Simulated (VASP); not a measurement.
Here is a VASP 6.6.1 calculation.

Contents of INCAR:

```
SYSTEM = Ni3O4
PREC = Accurate
ENCUT = 520
EDIFF = 1E-6
ISMEAR = 0
SIGMA = 0.15
LREAL = .FALSE.
LASPH = .TRUE.
NELM = 60
ALGO = Normal
ISIF = 2
LWAVE = .FALSE.
LCHARG = .FALSE.
GGA = PS
NBANDS = 36
```

The input KPOINTS:

```
Automatic mesh
0
G
  8 8 14
  0 0 0
```

The input POSCAR:

```
Ni3O4
1.0
    2.9242323582     -3.9238236797      0.0000000000
    2.9242323582      3.9238236797      0.0000000000
    0.0000000000      0.0000000000      2.8472645958
Ni O
3 4
Direct
    0.5006413771     -0.0006874294      0.5000000000
   -0.0006874294      0.5006413771      0.5000000000
   -0.0109474987     -0.0109474987      0.0000000000
    0.8084070879      0.8084070879      0.5000000000
    0.2326293227      0.2326293227      0.5000000000
    0.2368115300      0.7624826354      0.0000000000
    0.7624826354      0.2368115300      0.0000000000
```

Potentials or basis: VASP PAW PBE potentials, release 64 (Ni, O).

Command:

```bash
$ cat potpaw_PBE.64/Ni/POTCAR potpaw_PBE.64/O/POTCAR > POTCAR
$ mpirun -np 1 vasp_std > vasp.out
```

Q: Estimate the largest force.

A: 4.463 eV/Å.

Q: Predict the pressure.

A: 2.4 GPa.

Q: Estimate the band gap on the k mesh.

A: Zero (bands 27 and 28 overlap by 0.31 eV).

Forces on the atoms (eV/Å):
```
Ni  -0.001  0.397  0.000
Ni  -0.001 -0.397  0.000
Ni   4.463  0.000  0.000
O   -2.940  0.000  0.000
O   -1.627  0.000  0.000
O    0.053 -0.064  0.000
O    0.053  0.064  0.000
```

Caveat: the cell differs from its parent crystal (atoms displaced along a vibrational mode); the stress differs along the axes, from -0 to 6 GPa; the PAW data sets were made with another functional, which shifts forces and pressure a little; the run has no spin polarisation; semilocal functionals often make such compounds metallic where correlation or magnetic order opens a gap, which also shifts bond lengths. Spin polarisation is off, so any magnetic state and its effect on volume and gap are missing.

Timing: the PBEsol single point behind this (7 atoms in its input) needed 9.6 min of wall time on one MPI rank of Intel Xeon Platinum 8488C (Sapphire Rapids). The host was shared with other jobs, which can slow a run.
